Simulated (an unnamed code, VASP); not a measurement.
**One calculation of PbSe, two programs**

```
CELL_PARAMETERS angstrom
0.00000 3.06065 3.06065
3.06065 0.00000 3.06065
3.06065 3.06065 0.00000
ATOMIC_POSITIONS crystal
Pb 0.00000 0.00000 0.00000
Se 0.50000 0.50000 0.50000
```

Alike in both runs: task single point; functional PBE; k mesh 6 × 6 × 6; occupations gaussian, width 0.02 eV; no spin polarisation.

|  | VASP | unnamed code |
| --- | --- | --- |
| version | VASP 6.6.1 | unnamed code |
| potentials or method | VASP PAW PBE potentials, release 64 (Pb_d, Se), cutoff 500 eV | plane waves, PAW |
| valence electrons in the cell | 20 | 30 |

|  | VASP | unnamed code | unnamed code less VASP |
| --- | --- | --- | --- |
| pressure (GPa) | 2.4 | 2.4 | +0.02 |

The functional is the same, so the differences come from potentials, cutoffs and numerics. VASP's potentials hold 20 valence electrons a cell and the unnamed code's 30, so a difference there can come from the potentials and not from the codes.

Neither program's run includes spin-orbit coupling.
